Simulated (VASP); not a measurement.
# S (Fd-3m) in VASP: notebook

The runs below take S through single point, with PBE.

Program: VASP 6.6.1. These are calculated values, not measurements. Logs are shortened: lines on timing, memory, paths and dates and some standing lists are left out, and cuts for length are marked.

## Step 1: The cell of the first run

It takes space group Fd-3m (No. 227, cubic). Conventional cell: a = 5.674 Å, b = 5.674 Å, c = 5.674 Å, α = 90.00°, β = 90.00°, γ = 90.00°. S (site symmetry -43m) has 4 S at 2.46 Å within 3.2 Å.

This isn't the form of S at room conditions, which is orthorhombic, of S8 rings.

## Step 2: Single point, PBE

Input file INCAR:

```
ALGO = Normal
EDIFF = 1E-7
ENCUT = 520
GGA = PE
ISIF = 2
ISMEAR = -1
LASPH = True
LCHARG = True
LELF = True
LREAL = False
LVHAR = True
LWAVE = False
NBANDS = 13
NELM = 80
PREC = Accurate
SIGMA = 0.06122561905347299
```

Input file KPOINTS:

```
k-points
0
Gamma
  32 32 32
```

Input file POSCAR:

```
S
1.0
    0.0000000000      2.8371108977      2.8371108977
    2.8371108977      0.0000000000      2.8371108977
    2.8371108977      2.8371108977      0.0000000000
S
2
Direct
    0.0000000000      0.0000000000      0.0000000000
    0.2500000000      0.2500000000      0.2500000000
```

Potentials or basis: VASP PAW PBE potentials, release 64 (S).

Command:

```console
> cat potpaw_PBE.64/S/POTCAR > POTCAR
> mpirun -np 1 vasp_std > vasp.out
```

OUTCAR:

```text
EDIFF = 1E-7
   ENCUT = 520
   GGA = PE
   ISIF = 2
   ISMEAR = -1
   LASPH = True
   LREAL = False
   NELM = 80
   PREC = Accurate

 ion  position               nearest neighbor table
   1  0.000  0.000  0.000-   2 2.46   2 2.46   2 2.46   2 2.46
   2  0.250  0.250  0.250-   1 2.46   1 2.46   1 2.46   1 2.46

  LATTYP: Found a face centered cubic cell.
 ALAT       =     5.6742217954

  Lattice vectors:

 A1 = (   0.0000000000,   2.8371108977,   2.8371108977)
 A2 = (   2.8371108977,   0.0000000000,   2.8371108977)
 A3 = (   2.8371108977,   2.8371108977,   0.0000000000)

Analysis of symmetry for initial positions (statically):
=====================================================================
 Subroutine PRICEL returns:
 Original cell was already a primitive cell.

 Routine SETGRP: Setting up the symmetry group for a
 face centered cubic supercell.

 Subroutine GETGRP returns: Found 48 space group operations
 (whereof 24 operations were pure point group operations)
 out of a pool of 48 trial point group operations.

The static configuration has the point symmetry T_d .
 The point group associated with its full space group is O_h .

Analysis of symmetry for dynamics (positions and initial velocities):
=====================================================================
 Subroutine PRICEL returns:
 Original cell was already a primitive cell.

 Routine SETGRP: Setting up the symmetry group for a
 face centered cubic supercell.

 Subroutine GETGRP returns: Found 48 space group operations
 (whereof 24 operations were pure point group operations)
 out of a pool of 48 trial point group operations.

The dynamic configuration has the point symmetry T_d .
 The point group associated with its full space group is O_h .

 Subroutine INISYM returns: Found 48 space group operations
 (whereof 24 operations are pure point group operations),
 and found     1 'primitive' translations

----------------------------------------------------------------------------------------

                                     Primitive cell

  volume of cell :      45.6729

  direct lattice vectors                    reciprocal lattice vectors
     0.000000000  2.837110898  2.837110898    -0.176235621  0.176235621  0.176235621
     2.837110898  0.000000000  2.837110898     0.176235621 -0.176235621  0.176235621
     2.837110898  2.837110898  0.000000000     0.176235621  0.176235621 -0.176235621

  length of vectors
     4.012280709  4.012280709  4.012280709     0.305249049  0.305249049  0.305249049

  position of ions in fractional coordinates (direct lattice)
     0.000000000  0.000000000  0.000000000
     0.250000000  0.250000000  0.250000000

  ion indices of the primitive-cell ions
   primitive index   ion index
                 1           1
                 2           2

----------------------------------------------------------------------------------------

 KPOINTS: k-points

Automatic generation of k-mesh.
 Grid dimensions read from file:
 generate k-points for:   32   32   32

 Generating k-lattice:

  Cartesian coordinates                     Fractional coordinates (reciprocal lattice)
    -0.005507363  0.005507363  0.005507363     0.031250000  0.000000000  0.000000000
     0.005507363 -0.005507363  0.005507363     0.000000000  0.031250000  0.000000000
     0.005507363  0.005507363 -0.005507363     0.000000000  0.000000000  0.031250000

  Length of vectors
     0.009539033  0.009539033  0.009539033

  Shift w.r.t. Gamma in fractional coordinates (k-lattice)
     0.000000000  0.000000000  0.000000000

 Subroutine IBZKPT returns following result:
 ===========================================

 Found    897 irreducible k-points:

 Following reciprocal coordinates:
            Coordinates               Weight
  0.000000  0.000000  0.000000      1.000000
  0.031250  0.000000  0.000000      8.000000
  0.062500  0.000000  0.000000      8.000000
  0.093750  0.000000  0.000000      8.000000
  0.125000  0.000000  0.000000      8.000000
  0.156250  0.000000  0.000000      8.000000
[... 16 lines left out ...]
  0.187500  0.031250  0.000000     24.000000
  0.218750  0.031250  0.000000     24.000000
 [... further k-points ...]
   k-points           NKPTS =    897   k-points in BZ     NKDIM =    897   number of bands    NBANDS=     13
   number of dos      NEDOS =    301   number of ions     NIONS =      2
   total plane-waves  NPLWV =  27000
   dimension x,y,z NGX =    30 NGY =   30 NGZ =   30
   dimension x,y,z NGXF=    60 NGYF=   60 NGZF=   60
   ions per type =               2
   NGX,Y,Z   is equivalent  to a cutoff of  12.43, 12.43, 12.43 a.u.
   NGXF,Y,Z  is equivalent  to a cutoff of  24.86, 24.86, 24.86 a.u.
 SYSTEM =  unknown system
   PREC   = accura    normal or accurate (medium, high low for compatibility)
   ISTART =      0    job   : 0-new  1-cont  2-samecut
   ICHARG =      2    charge: 1-file 2-atom 10-const
   ISPIN  =      1    spin polarized calculation?
   LNONCOLLINEAR =      F non collinear calculations
   LSORBIT =      F    spin-orbit coupling
   LASPH  =      T    aspherical Exc in radial PAW
   ENCUT  =  520.0 eV  38.22 Ry    6.18 a.u.   7.46  7.46  7.46*2*pi/ulx,y,z
   NELM   =     80;   NELMIN=  2; NELMDL= -5     # of ELM steps
   EDIFF  = 0.1E-06   stopping-criterion for ELM
   LREAL  =      F    real-space projection
   EDIFFG = 0.1E-05   stopping-criterion for IOM
   NSW    =      0    number of steps for IOM
   IBRION =     -1    ionic relax: 0-MD 1-quasi-New 2-CG
   NFREE  =      0    steps in history (QN), initial steepest desc. (CG)
   ISIF   =      2    stress and relaxation
   ISYM   =      2    0-nonsym 1-usesym 2-fastsym
   POTIM  = 0.5000    time-step for ionic-motion
   TEBEG  =    0.0;   TEEND  =   0.0 temperature during run
   PSTRESS=    0.0 pullay stress
   NELECT =      12.0000    total number of electrons
   NUPDOWN=      -1.0000    fix difference up-down
   EMIN   =  10.00;   EMAX   =-10.00  energy-range for DOS
   EFERMI =   0.00;   METHOD = LEGACY
   ISMEAR =    -1;   SIGMA  =   0.06  broadening in eV -4-tet -1-fermi 0-gaus
   EFERMI_NEDOS =   21; number of points for ismear=-14 and -15
   IALGO  =     38    algorithm
   IMIX   =      4    mixing-type and parameters
     AMIX     =   0.40;   BMIX     =  1.00
     AMIX_MAG =   1.60;   BMIX_MAG =  1.00
  volume/ion in A,a.u.               =      22.84       154.11
  Fermi-wavevector in a.u.,A,eV,Ry     =   1.048533  1.981441 14.958548  1.099422
  Thomas-Fermi vector in A             =   2.183459
   LORBIT       =      0    0 simple, 1 ext, 2 COOP (PROOUT), +10 PAW based schemes
   GGA     = PE    functional components
   LHFCALC =     F    Hartree Fock is set to
   AEXX    =    0.0000 exact exchange contribution
   IVDW    =     0    specifies the selected vdW correction
   LEPSILON=     F    determine dielectric tensor
   LRPA    =     F    only Hartree local field effects (RPA)
 non-spin polarized calculation
  energy-cutoff  :      520.00
  volume of cell :       45.67
 maximum number of plane-waves:      1249
 NGX is ok and might be reduce to    30

 number of electron      12.0000003 magnetization

 Free energy of the ion-electron system (eV)
  ---------------------------------------------------
  ext. energy  EPLUGINS =         0.00000000
  ---------------------------------------------------
  free energy    TOTEN  =        -6.23340975 eV

  energy without entropy =       -6.20905538  energy(sigma->0) =       -6.22123256

 E-fermi :   4.0862     XC(G=0):  -8.9694

 val. band max:        4.0858530696   @ k =  -0.3125   0.2188   0.0625
 cond. band min:       4.0881271386   @ k =  -0.3438   0.1563   0.0625
 fundamental gap:      0.0022740691
 Fermi energy:         4.0862267980

 k-point     1 :       0.0000    0.0000    0.0000
  band No.  band energies     occupation
      1     -12.1203      2.00000
      2      -4.7736      2.00000
      3       0.0144      2.00000
      4       0.0144      2.00000
      5       0.0144      2.00000
      6       3.0610      2.00000
      7       3.0610      2.00000
      8       3.0610      2.00000
      9       9.7245      0.00000
     10      11.8147      0.00000
     11      11.8147      0.00000
     12      14.6701      0.00000
     13      14.6701      0.00000

 k-point     2 :       0.0312    0.0000    0.0000
  band No.  band energies     occupation
      1     -12.1117      2.00000
      2      -4.8067      2.00000
      3       0.0032      2.00000
      4       0.0032      2.00000
      5       0.0217      2.00000
      6       3.0777      2.00000
      7       3.0778      2.00000
      8       3.0778      2.00000
      9       9.7594      0.00000
     10      11.7852      0.00000
     11      11.7852      0.00000
     12      14.6418      0.00000
     13      14.7321      0.00000

 k-point     3 :       0.0625    0.0000    0.0000
  band No.  band energies     occupation
      1     -12.0860      2.00000
      2      -4.9034      2.00000
      3      -0.0293      2.00000
      4      -0.0293      2.00000
      5       0.0404      2.00000
      6       3.1268      2.00000
      7       3.1268      2.00000
      8       3.1295      2.00000
      9       9.8616      0.00000
     10      11.7061      0.00000
     11      11.7061      0.00000
     12      14.5639      0.00000
     13      14.9083      0.00000
[... 305 lines left out ...]
 k-point    23 :       0.1875    0.0312    0.0000
  band No.  band energies     occupation
      1     -11.8443      2.00000
      2      -5.6821      2.00000
      3      -0.3383      2.00000
      4      -0.3056      2.00000
      5       0.1723      2.00000
      6       3.3630      1.99999
      7       3.5959      1.99934
      8       3.7509      1.99167
      9      10.6564      0.00000
     10      11.1310      0.00000
     11      11.5293      0.00000
     12      14.2413      0.00000
     13      15.9325      0.00000

 k-point    24 :       0.2188    0.0312    0.0000
  band No.  band energies     occupation
      1     -11.7456      2.00000
      2      -5.9519      2.00000
      3      -0.4185      2.00000
      4      -0.3916      2.00000
      5       0.1544      2.00000
      6       3.4954      1.99987
      7       3.7232      1.99469
      8       3.9932      1.64080
      9      10.8850      0.00000
     10      11.0808      0.00000
     11      11.4941      0.00000
     12      14.2056      0.00000
     13      16.2452      0.00000

 [... further k-points ...]

------------------------ aborting loop because EDIFF is reached ----------------------------------------

  FORCE on cell =-STRESS in cart. coord.  units (eV):
  Direction    XX          YY          ZZ          XY          YZ          ZX
  --------------------------------------------------------------------------------------
  -------------------------------------------------------------------------------------
  Total        0.8233134      0.8233134      0.8233134      0.0000000     -0.0000000      0.0000000
  in kB       28.8813081     28.8813081     28.8813081      0.0000000     -0.0000000      0.0000000
  external PRESSURE =      28.8813081 kB  Pullay stress =       0.0000000 kB

 VOLUME and BASIS-vectors are now :
 -----------------------------------------------------------------------------
  energy-cutoff  :      520.00
  volume of cell :       45.67
      direct lattice vectors                 reciprocal lattice vectors
     0.000000000  2.837110898  2.837110898    -0.176235621  0.176235621  0.176235621
     2.837110898  0.000000000  2.837110898     0.176235621 -0.176235621  0.176235621
     2.837110898  2.837110898  0.000000000     0.176235621  0.176235621 -0.176235621

 POSITION                                       TOTAL-FORCE (eV/Angst)
 -----------------------------------------------------------------------------------
      0.00000      0.00000      0.00000        -0.000000     -0.000000     -0.000000
      1.41856      1.41856      1.41856         0.000000      0.000000      0.000000
 -----------------------------------------------------------------------------------
    total drift:                                0.000000     -0.000000      0.000000

  FREE ENERGIE OF THE ION-ELECTRON SYSTEM (eV)
  ---------------------------------------------------
  free  energy   TOTEN  =        -6.2334097452 eV

  energy  without entropy=       -6.2090553814  energy(sigma->0) =       -6.22123256
```

It took 13 min on 1 thread of Intel Xeon 8259CL, shared host; peak memory 0.48 GiB.

What came out:

| Item | Value |
| --- | --- |
| Free energy | -6.2334 eV |
| Pressure | 2.9 GPa |
| Band gap on the k mesh | zero (bands 6 and 7 overlap by 1.34 eV) |

## Step 3: Single point, PBE

This run uses another cell than the first one, of 23.32 Å³/atom.

Input file INCAR:

```
SYSTEM = S
ALGO = Normal
EDIFF = 1E-6
ENCUT = 520
GGA = PE
ISIF = 2
ISMEAR = -1
LASPH = .True.
LCHARG = .True.
LELF = .True.
LREAL = .False.
LVHAR = .True.
LWAVE = .False.
NBANDS = 13
NELM = 60
PREC = Accurate
SIGMA = 0.06122561905347299
```

Input file KPOINTS:

```
k-points
0
Gamma
  32 32 32
  0 0 0
```

Input file POSCAR:

```
S
1.0
    0.0000000000      2.8570912102      2.8570912102
    2.8570912102      0.0000000000      2.8570912102
    2.8570912102      2.8570912102      0.0000000000
S
2
Direct
    0.0000000000      0.0000000000      0.0000000000
    0.2500000000      0.2500000000      0.2500000000
```

Potentials or basis: VASP PAW PBE potentials, release 64 (S).

Command:

```console
> cat potpaw_PBE.64/S/POTCAR > POTCAR
> mpirun -np 1 vasp_std > vasp.out
```

Wall time 11 min (1 thread of Intel Xeon 8259CL, shared host); peak memory 0.49 GiB.

It converged, with:

```
Free energy            : -6.2478 eV
Pressure               : 1.8 GPa
Band gap on the k mesh : zero (bands 6 and 7 overlap by 1.26 eV)
```

Levels at points of the mesh, in eV from the Fermi level:
```
           k point  band 4  band 5  band 6  band 7  band 8  band 9
(0.00, 0.00, 0.00)   -3.98   -3.98   -0.99   -0.99   -0.99    5.63
(0.50, 0.00, 0.00)   -4.77   -4.34    0.21    0.21    2.14    7.54
(0.50, 0.50, 0.00)   -5.67   -2.04   -2.04    2.43    2.43    6.83
```

## Step 4: Single point, PBE

This run uses another cell than the first one, of 24.78 Å³/atom.

Input file INCAR:

```
SYSTEM = S
PREC = Accurate
ENCUT = 520
EDIFF = 1E-6
ISMEAR = -1
SIGMA = 0.06122561905347299
LREAL = .FALSE.
LASPH = .TRUE.
NELM = 100
ALGO = Normal
ISIF = 2
LWAVE = .FALSE.
LCHARG = .TRUE.
GGA = PE
LELF = .TRUE.
LVHAR = .TRUE.
NBANDS = 13
```

Input file KPOINTS:

```
Automatic mesh
0
G
  32 32 32
  0 0 0
```

Input file POSCAR:

```
S
1.0
    0.0000000000      2.9154152287      2.9154152287
    2.9154152287      0.0000000000      2.9154152287
    2.9154152287      2.9154152287      0.0000000000
S
2
Direct
    0.0000000000      0.0000000000      0.0000000000
    0.2500000000      0.2500000000      0.2500000000
```

Command:

```console
> cat potpaw_PBE.64/S/POTCAR > POTCAR
> mpirun -np 1 vasp_std > vasp.out
```

Wall time 6.8 min (1 thread of Intel Xeon 6975P-C (Granite Rapids), shared host); peak memory 0.51 GiB.

It converged, with:

```yaml
Free_energy: -6.2550 eV
Pressure: -1.0 GPa
Band_gap_on_the_k_mesh: zero (bands 6 and 7 overlap by 1.12 eV)
```

Levels at points of the mesh, in eV from the Fermi level:
```tsv
k point	band 4	band 5	band 6	band 7	band 8	band 9
(0.00, 0.00, 0.00)	-3.73	-3.73	-0.88	-0.88	-0.88	5.61
(0.50, 0.00, 0.00)	-4.47	-4.17	0.24	0.24	1.87	7.53
(0.50, 0.50, 0.00)	-5.31	-1.93	-1.93	2.21	2.21	6.79
```

(Continued in part 2 of 2.)
